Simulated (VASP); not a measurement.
# Mg16Se13S3 (P1) in VASP: relaxation of volume and atoms at fixed shape with PBEsol

Aim: the relaxation of volume and atoms at fixed shape of Mg16Se13S3 with PBEsol.

Program: VASP 6.6.1. These are calculated values, not measurements. Logs are shortened: lines on timing, memory, paths and dates and some standing lists are left out, and cuts for length are marked.

**1. The cell of the first run**

The typed cell holds 64 atoms: a = 10.798 Å, b = 10.798 Å, c = 10.798 Å, α = 90.00°, β = 90.00°, γ = 90.00°.

**2. Relaxation of volume and atoms at fixed shape, PBEsol**

The input, INCAR:

```
  PREC = Accurate
  ENCUT = 600
  EDIFF = 1E-6
  ISMEAR = -1
  SIGMA = 0.05
  LREAL = Auto
  LASPH = True
  NELM = 100
  ALGO = Normal
  ISIF = 8
  LWAVE = False
  LCHARG = False
  GGA = PS
  IBRION = 2
  NSW = 100
  EDIFFG = -0.03
  ISYM = 0
  NCORE = 4
```

The input, KPOINTS:

```
Automatic mesh
0
Gamma
  1 1 1
  0.25 0.25 0.25
```

The input, POSCAR:

```
Mg16Se13S3
1.0
   10.7977430000      0.0000000000      0.0000000000
    0.0000000000     10.7977430000      0.0000000000
    0.0000000000      0.0000000000     10.7977430000
Se S Mg
26 6 32
Direct
    0.2521620000      0.9985680000      0.9972070000
    0.2490910000      0.4970590000      0.5015190000
    0.7482180000      0.9994190000      0.9992100000
    0.7481560000      0.0010620000      0.4995790000
    0.7487550000      0.5024300000      0.9999970000
    0.7491910000      0.5006370000      0.5010740000
    0.9975720000      0.2500590000      0.9968510000
    0.9967560000      0.2497880000      0.5000260000
    0.9988900000      0.7526110000      0.0020960000
    0.0015930000      0.7516920000      0.4978390000
    0.4994400000      0.2473450000      0.5008000000
    0.4994500000      0.7479490000      0.9990890000
    0.4991260000      0.7464560000      0.5003340000
    0.0012820000      0.0002160000      0.2523010000
    0.9994030000      0.0007310000      0.7503530000
    0.9981660000      0.4987970000      0.2525530000
    0.9979190000      0.5033980000      0.7474410000
    0.4986100000      0.9997440000      0.2515600000
    0.4977320000      0.4975550000      0.2493180000
    0.5019230000      0.4988580000      0.7511470000
    0.2493280000      0.2503480000      0.2529960000
    0.2501130000      0.2525300000      0.7473300000
    0.2487940000      0.7493380000      0.2476190000
    0.7516350000      0.2496520000      0.7470170000
    0.7488470000      0.7508250000      0.2475260000
    0.7506860000      0.7518970000      0.7524070000
    0.2510220000      0.9985300000      0.4997830000
    0.2494290000      0.5010710000      0.9979910000
    0.4990680000      0.2503930000      0.0012300000
    0.5001760000      0.9985760000      0.7541040000
    0.2520390000      0.7507770000      0.7492500000
    0.7481260000      0.2489820000      0.2478640000
    0.9986230000      0.0019480000      0.9978210000
    0.9987420000      0.9989990000      0.4992410000
    0.9988160000      0.5009260000      0.0016610000
    0.9968340000      0.5001020000      0.4977430000
    0.5010950000      0.0023640000      0.9997640000
    0.5007420000      0.9991770000      0.4992490000
    0.4972630000      0.5006730000      0.0021110000
    0.5012810000      0.4986270000      0.5013760000
    0.2498730000      0.2532830000      0.9996030000
    0.2503020000      0.2529100000      0.5027800000
    0.2545420000      0.7498870000      0.0009560000
    0.2526060000      0.7504780000      0.4987110000
    0.7511180000      0.2514100000      0.0009230000
    0.7511130000      0.2493880000      0.4974670000
    0.7511900000      0.7490210000      0.9995260000
    0.7494580000      0.7526390000      0.4996180000
    0.2499660000      0.9992700000      0.2483760000
    0.2511610000      0.0015930000      0.7522260000
    0.2493410000      0.4979740000      0.2517610000
    0.2525320000      0.4974800000      0.7515980000
    0.7466020000      0.9978660000      0.2501060000
    0.7515550000      0.0010580000      0.7502590000
    0.7496810000      0.5007090000      0.2529270000
    0.7507190000      0.4988530000      0.7514230000
    0.9985370000      0.2475150000      0.2489600000
    0.9988310000      0.2476390000      0.7507860000
    0.9993540000      0.7482910000      0.2486110000
    0.9985080000      0.7495050000      0.7481460000
    0.5002620000      0.2501320000      0.2510550000
    0.4995520000      0.2471370000      0.7514890000
    0.5001380000      0.7510170000      0.2489270000
    0.4985140000      0.7539250000      0.7457690000
```

Potentials or basis: VASP PAW PBE potentials, release 64 (Se, S, Mg).

Command:

```
$ cat potpaw_PBE.64/Se/POTCAR potpaw_PBE.64/S/POTCAR potpaw_PBE.64/Mg/POTCAR > POTCAR
$ mpirun -np 4 vasp_std > vasp.out
```

OUTCAR:

```text
PREC = Accurate
   ENCUT = 600
   EDIFF = 1E-6
   ISMEAR = -1
   LREAL = Auto
   LASPH = True
   NELM = 100
   ISIF = 8
   GGA = PS
   IBRION = 2
   NSW = 100
   EDIFFG = -0.03
   ISYM = 0

 ion  position               nearest neighbor table
   1  0.252  0.999  0.997-  50 2.65  43 2.69  37 2.69  49 2.71  33 2.74  41 2.75
   2  0.249  0.497  0.502-  42 2.64  51 2.70  52 2.70  40 2.72  36 2.72  44 2.74
   3  0.748  0.999  0.999-  37 2.67  54 2.69  47 2.70  33 2.70  53 2.71  45 2.72
   4  0.748  0.001  0.500-  38 2.67  46 2.68  48 2.68  53 2.69  34 2.71  54 2.71
   5  0.749  0.502  1.000-  47 2.66  56 2.68  35 2.70  45 2.71  39 2.72  55 2.73
   6  0.749  0.501  0.501-  36 2.67  40 2.68  55 2.68  56 2.70  46 2.71  48 2.72
[... 56 lines left out ...]
  63  0.500  0.751  0.249-  25 2.69  18 2.69  12 2.70  23 2.71  13 2.72  19 2.74
  64  0.499  0.754  0.746-  30 2.64  13 2.65  31 2.66  26 2.72  12 2.74  20 2.76

IMPORTANT INFORMATION: All symmetrisations will be switched off!
NOSYMM: (Re-)initialisation of all symmetry stuff for point group C_1.

----------------------------------------------------------------------------------------

                                     Primitive cell

  volume of cell :    1258.9224

  direct lattice vectors                    reciprocal lattice vectors
    10.797743000  0.000000000  0.000000000     0.092611947  0.000000000  0.000000000
     0.000000000 10.797743000  0.000000000     0.000000000  0.092611947  0.000000000
     0.000000000  0.000000000 10.797743000     0.000000000  0.000000000  0.092611947

  length of vectors
    10.797743000 10.797743000 10.797743000     0.092611947  0.092611947  0.092611947

  position of ions in fractional coordinates (direct lattice)
     0.252162000  0.998568000  0.997207000
     0.249091000  0.497059000  0.501519000
     0.748218000  0.999419000  0.999210000
     0.748156000  0.001062000  0.499579000
     0.748755000  0.502430000  0.999997000
     0.749191000  0.500637000  0.501074000
[... 56 lines left out ...]
     0.500138000  0.751017000  0.248927000
     0.498514000  0.753925000  0.745769000

  ion indices of the primitive-cell ions
   primitive index   ion index
                 1           1
                 2           2
                 3           3
                 4           4
                 5           5
                 6           6
[... 56 lines left out ...]
                63          63
                64          64

----------------------------------------------------------------------------------------

 KPOINTS: Automatic mesh

Automatic generation of k-mesh.
 Grid dimensions read from file:
 generate k-points for:    1    1    1

 Generating k-lattice:

  Cartesian coordinates                     Fractional coordinates (reciprocal lattice)
     0.092611947  0.000000000  0.000000000     1.000000000  0.000000000  0.000000000
     0.000000000  0.092611947  0.000000000     0.000000000  1.000000000  0.000000000
     0.000000000  0.000000000  0.092611947     0.000000000  0.000000000  1.000000000

  Length of vectors
     0.092611947  0.092611947  0.092611947

  Shift w.r.t. Gamma in fractional coordinates (k-lattice)
     0.250000000  0.250000000  0.250000000

 Subroutine IBZKPT returns following result:
 ===========================================

 Found      4 irreducible k-points:

 Following reciprocal coordinates:
            Coordinates               Weight
  0.250000  0.250000  0.250000      2.000000
 -0.250000  0.250000  0.250000      2.000000
 -0.250000 -0.250000  0.250000      2.000000
  0.250000 -0.250000  0.250000      2.000000
   k-points           NKPTS =      4   k-points in BZ     NKDIM =      4   number of bands    NBANDS=    161
   number of dos      NEDOS =    301   number of ions     NIONS =     64
   total plane-waves  NPLWV = 729000
   dimension x,y,z NGX =    90 NGY =   90 NGZ =   90
   dimension x,y,z NGXF=   180 NGYF=  180 NGZF=  180
   ions per type =              26   6  32
   NGX,Y,Z   is equivalent  to a cutoff of  13.86, 13.86, 13.86 a.u.
   NGXF,Y,Z  is equivalent  to a cutoff of  27.71, 27.71, 27.71 a.u.
 SYSTEM =  unknown system
   PREC   = accura    normal or accurate (medium, high low for compatibility)
   ISTART =      0    job   : 0-new  1-cont  2-samecut
   ICHARG =      2    charge: 1-file 2-atom 10-const
   ISPIN  =      1    spin polarized calculation?
   LNONCOLLINEAR =      F non collinear calculations
   LSORBIT =      F    spin-orbit coupling
   LASPH  =      T    aspherical Exc in radial PAW
   ENCUT  =  600.0 eV  44.10 Ry    6.64 a.u.  21.57 21.57 21.57*2*pi/ulx,y,z
   NELM   =    100;   NELMIN=  2; NELMDL= -5     # of ELM steps
   EDIFF  = 0.1E-05   stopping-criterion for ELM
   LREAL  =      T    real-space projection
   EDIFFG = -.3E-01   stopping-criterion for IOM
   NSW    =    100    number of steps for IOM
   IBRION =      2    ionic relax: 0-MD 1-quasi-New 2-CG
   NFREE  =      1    steps in history (QN), initial steepest desc. (CG)
   ISIF   =      8    stress and relaxation
   ISYM   =      0    0-nonsym 1-usesym 2-fastsym
   POTIM  = 0.5000    time-step for ionic-motion
   TEBEG  =    0.0;   TEEND  =   0.0 temperature during run
   PSTRESS=    0.0 pullay stress
   NELECT =     256.0000    total number of electrons
   NUPDOWN=      -1.0000    fix difference up-down
   EMIN   =  10.00;   EMAX   =-10.00  energy-range for DOS
   EFERMI =   0.00;   METHOD = LEGACY
   ISMEAR =    -1;   SIGMA  =   0.05  broadening in eV -4-tet -1-fermi 0-gaus
   EFERMI_NEDOS =   21; number of points for ismear=-14 and -15
   IALGO  =     38    algorithm
   IMIX   =      4    mixing-type and parameters
     AMIX     =   0.40;   BMIX     =  1.00
     AMIX_MAG =   1.60;   BMIX_MAG =  1.00
  volume/ion in A,a.u.               =      19.67       132.74
  Fermi-wavevector in a.u.,A,eV,Ry     =   0.962695  1.819229 12.609617  0.926781
  Thomas-Fermi vector in A             =   2.092176
   LORBIT       =      0    0 simple, 1 ext, 2 COOP (PROOUT), +10 PAW based schemes
   GGA     = PS    functional components
   LHFCALC =     F    Hartree Fock is set to
   AEXX    =    0.0000 exact exchange contribution
   IVDW    =     0    specifies the selected vdW correction
   LEPSILON=     F    determine dielectric tensor
   LRPA    =     F    only Hartree local field effects (RPA)
 conjugate gradient relaxation of ions
 non-spin polarized calculation
  energy-cutoff  :      600.00
  volume of cell :     1258.92
 maximum number of plane-waves:     41971
 NGX is ok and might be reduce to    90

--------------------------------------- Ionic step        1  -------------------------------------------

 number of electron     255.9999996 magnetization

 Free energy of the ion-electron system (eV)
  ---------------------------------------------------
  ext. energy  EPLUGINS =         0.00000000
  ---------------------------------------------------
  free energy    TOTEN  =      -264.24470650 eV

  energy without entropy =     -264.24470650  energy(sigma->0) =     -264.24470650

------------------------ aborting loop because EDIFF is reached ----------------------------------------

  FORCE on cell =-STRESS in cart. coord.  units (eV):
  Direction    XX          YY          ZZ          XY          YZ          ZX
  --------------------------------------------------------------------------------------
  -------------------------------------------------------------------------------------
  Total        1.1004051      1.1349988      1.2985068     -0.0517900     -0.0838666      0.0082226
  in kB        1.4004391      1.4444650      1.6525547     -0.0659109     -0.1067335      0.0104646
  external PRESSURE =       1.4991529 kB  Pullay stress =       0.0000000 kB
[... 769 lines left out ...]
  energy  without entropy=     -264.7785821651  energy(sigma->0) =     -264.77858217

--------------------------------------- Ionic step        9  -------------------------------------------

 number of electron     255.9999992 magnetization

 Free energy of the ion-electron system (eV)
  ---------------------------------------------------
  ext. energy  EPLUGINS =         0.00000000
  ---------------------------------------------------
  free energy    TOTEN  =      -264.77972782 eV

  energy without entropy =     -264.77972782  energy(sigma->0) =     -264.77972782

 E-fermi :   4.4605     XC(G=0):  -9.6673

 val. band max:        3.2418021376   @ k =  -0.2500   0.2500   0.2500
 cond. band min:       5.7988122871   @ k =  -0.2500  -0.2500   0.2500
 fundamental gap:      2.5570101494
 Fermi energy:         4.4604957179

 k-point     1 :       0.2500    0.2500    0.2500
  band No.  band energies     occupation
      1      -9.5458      2.00000
      2      -9.2155      2.00000
      3      -9.2098      2.00000
      4      -9.2015      2.00000
      5      -8.9354      2.00000
      6      -8.9307      2.00000
[... 132 lines left out ...]
    139       7.2423      0.00000
    140       7.2492      0.00000

 k-point     2 :      -0.2500    0.2500    0.2500
  band No.  band energies     occupation
      1      -9.5458      2.00000
      2      -9.2136      2.00000
      3      -9.2086      2.00000
      4      -9.2048      2.00000
      5      -8.9340      2.00000
      6      -8.9305      2.00000
[... 132 lines left out ...]
    139       7.2452      0.00000
    140       7.2551      0.00000

 k-point     3 :      -0.2500   -0.2500    0.2500
  band No.  band energies     occupation
      1      -9.5458      2.00000
      2      -9.2170      2.00000
      3      -9.2085      2.00000
      4      -9.2012      2.00000
      5      -8.9371      2.00000
      6      -8.9302      2.00000
[... 132 lines left out ...]
    139       7.2451      0.00000
    140       7.2507      0.00000

 k-point     4 :       0.2500   -0.2500    0.2500
  band No.  band energies     occupation
      1      -9.5458      2.00000
      2      -9.2169      2.00000
      3      -9.2088      2.00000
      4      -9.2011      2.00000
      5      -8.9347      2.00000
      6      -8.9318      2.00000
[... 132 lines left out ...]
    139       7.2411      0.00000
    140       7.2452      0.00000
 [bands above 140 left out]

------------------------ aborting loop because EDIFF is reached ----------------------------------------

  FORCE on cell =-STRESS in cart. coord.  units (eV):
  Direction    XX          YY          ZZ          XY          YZ          ZX
  --------------------------------------------------------------------------------------
  -------------------------------------------------------------------------------------
  Total       -0.6555814     -0.6242678     -0.6093686     -0.0396526      0.0709316     -0.0774733
  in kB       -0.8331097     -0.7933165     -0.7743826     -0.0503903      0.0901395     -0.0984527
  external PRESSURE =      -0.8002696 kB  Pullay stress =       0.0000000 kB
[... 79 lines left out ...]
  FREE ENERGIE OF THE ION-ELECTRON SYSTEM (eV)
  ---------------------------------------------------
  free  energy   TOTEN  =      -264.7797278237 eV

  energy  without entropy=     -264.7797278236  energy(sigma->0) =     -264.77972782

 reached required accuracy - stopping structural energy minimisation
```

Wall time 52 min (4 MPI ranks of Intel Xeon Platinum 8259CL at 2.50GHz (Skylake/Cascade Lake), shared host); peak memory 0.63 GiB.

Results:

```yaml
Free_energy: -264.7797 eV
Relaxed_volume: 19.70 Å³/atom
Relaxed_cell: a = 10.803 Å, b = 10.803 Å, c = 10.803 Å, α = 90.00°, β = 90.00°, γ = 90.00°
Space_group_after_relaxing_to_0.1_Å: P1 (No. 1)
Energy_gained_by_relaxing: 8.4 meV/atom
Ionic_steps: 9
Pressure_after_relaxing: -0.1 GPa
Largest_force_after_relaxing: 0.024 eV/Å
Band_gap_on_the_k_mesh: 2.56 eV
```

Forces on the atoms (eV/Å):
```
Se   0.002 -0.002  0.007
Se   0.006 -0.004 -0.012
Se   0.005 -0.009 -0.001
Se   0.005 -0.002  0.001
Se   0.003 -0.007 -0.006
Se   0.003 -0.002 -0.005
Se   0.000 -0.005  0.005
Se   0.001  0.003  0.004
Se  -0.008 -0.004  0.003
Se  -0.009 -0.003  0.003
Se   0.000  0.011 -0.005
Se  -0.006  0.001  0.007
Se   0.000  0.005  0.000
Se  -0.002  0.005 -0.005
Se  -0.011  0.000  0.002
Se   0.006  0.004 -0.002
Se  -0.007 -0.008  0.001
Se   0.001  0.003  0.003
Se   0.003  0.008  0.002
Se  -0.008  0.001 -0.005
Se   0.000  0.002 -0.004
Se  -0.003  0.003 -0.002
Se   0.004  0.003  0.005
Se  -0.002 -0.002  0.000
Se   0.004  0.002  0.004
Se   0.005 -0.001  0.000
S    0.000  0.005  0.001
S    0.006 -0.005 -0.003
S   -0.003 -0.010 -0.008
S   -0.003  0.003 -0.001
S   -0.004 -0.004  0.006
S    0.000  0.000  0.001
Mg   0.007 -0.006 -0.003
Mg   0.001 -0.006  0.010
Mg   0.009 -0.014  0.008
Mg   0.013  0.004 -0.004
Mg  -0.007 -0.010 -0.002
Mg   0.009  0.013 -0.006
Mg   0.019  0.004 -0.013
Mg  -0.004  0.012 -0.004
Mg   0.001 -0.019 -0.007
Mg   0.004  0.003 -0.002
Mg  -0.004  0.007  0.008
Mg  -0.011 -0.013  0.003
Mg   0.001  0.008  0.002
Mg  -0.005 -0.013  0.015
Mg  -0.016 -0.010  0.000
Mg   0.000 -0.002  0.003
Mg   0.014  0.005  0.003
Mg  -0.015  0.003  0.011
Mg   0.001  0.010 -0.004
Mg   0.001 -0.001 -0.013
Mg   0.000  0.006  0.009
Mg  -0.012 -0.005 -0.009
Mg   0.011 -0.003 -0.020
Mg  -0.014  0.002 -0.001
Mg   0.001  0.016  0.002
Mg   0.003 -0.004  0.006
Mg   0.002  0.005  0.012
Mg   0.002  0.010  0.001
Mg  -0.002 -0.008 -0.006
Mg  -0.005  0.012 -0.013
Mg   0.000  0.009  0.006
Mg   0.009 -0.009  0.014
```

The path:
| step | energy change (eV) | largest force (eV/Å) | pressure (GPa) | volume (Å³) |
| --- | --- | --- | --- | --- |
| 1 | 0.0000 | 0.7326 | 0.15 | 1258.92 |
| 2 | -0.2692 | 0.4814 | -0.11 | 1262.28 |
| 3 | -0.4689 | 0.1954 | -0.49 | 1268.42 |
| 4 | -0.5094 | 0.1284 | 0.28 | 1254.03 |
| 5 | -0.5095 | 0.1306 | 0.25 | 1254.52 |
| 6 | -0.5281 | 0.0654 | 0.11 | 1257.19 |
| 7 | -0.5317 | 0.0553 | 0.02 | 1258.96 |
| 8 | -0.5339 | 0.0368 | -0.02 | 1259.70 |
| 9 | -0.5350 | 0.0236 | -0.08 | 1260.77 |

Final structure:
```
Se S Mg
1.0
    10.80302    0.00000    0.00000
     0.00000   10.80302    0.00000
     0.00000    0.00000   10.80302
Se S Mg
26 6 32
Direct
  0.25113 0.00035 0.99849
  0.24945 0.50076 0.50134
  0.74837 0.00174 0.99993
  0.74883 0.00082 0.49996
  0.74871 0.49910 0.00106
  0.74944 0.49939 0.49972
  0.99974 0.25119 0.00023
  0.99968 0.24920 0.49903
  0.00158 0.74987 0.99875
  0.00141 0.75072 0.50011
  0.49961 0.24797 0.50032
  0.49888 0.75010 0.99828
  0.49871 0.75072 0.50095
  0.99952 0.00023 0.25044
  0.00162 0.99944 0.74904
  0.99929 0.49890 0.24936
  0.00133 0.50089 0.75065
  0.49932 0.00085 0.24992
  0.49914 0.49820 0.24914
  0.49881 0.49982 0.75187
  0.25010 0.24964 0.24948
  0.25119 0.24938 0.75073
  0.24959 0.74958 0.24952
  0.74847 0.24950 0.75054
  0.74954 0.74983 0.24962
  0.74913 0.75097 0.74971
  0.25082 0.99891 0.50175
  0.25040 0.50026 0.99933
  0.49955 0.25024 0.00032
  0.49822 0.99997 0.75022
  0.25113 0.75114 0.74967
  0.74838 0.24976 0.24879
  0.00218 0.00190 0.99858
  0.00585 0.00014 0.50074
  0.00527 0.49970 0.99978
  0.00148 0.49980 0.50015
  0.49777 0.00589 0.99476
  0.49386 0.00017 0.50585
  0.49337 0.49453 0.99965
  0.49718 0.49778 0.50202
  0.25510 0.25517 0.00024
  0.25067 0.24554 0.50015
  0.25137 0.74594 0.99408
  0.25037 0.75445 0.50497
  0.74406 0.25128 0.00497
  0.74857 0.24936 0.49345
  0.74936 0.74939 0.99965
  0.75002 0.75132 0.49958
  0.25030 0.99944 0.25433
  0.25554 0.99489 0.74576
  0.24924 0.49948 0.24635
  0.25112 0.50576 0.75478
  0.74823 0.00503 0.25085
  0.74454 0.00023 0.74901
  0.74892 0.49441 0.24977
  0.74908 0.50023 0.75154
  0.99338 0.24916 0.24842
  0.99962 0.24900 0.75065
  0.99944 0.74948 0.24908
  0.00564 0.75110 0.74942
  0.50472 0.24864 0.24480
  0.49998 0.24413 0.75611
  0.49966 0.75058 0.24818
  0.49460 0.75574 0.75043
```

Levels at points of the mesh, in eV from the valence-band top:
```csv
k point,band 124,band 125,band 126,band 127,band 128,band 129,band 130,band 131,band 132,band 133
"(0.25, 0.25, 0.25)",-0.34,-0.29,-0.24,-0.05,-0.01,2.56,2.57,2.58,3.61,3.66
```

Caveat: the PAW data sets were made with another functional, which shifts forces and pressure a little; a shifted mesh leaves out Γ, where band edges can lie. A k mesh can miss the band edges.
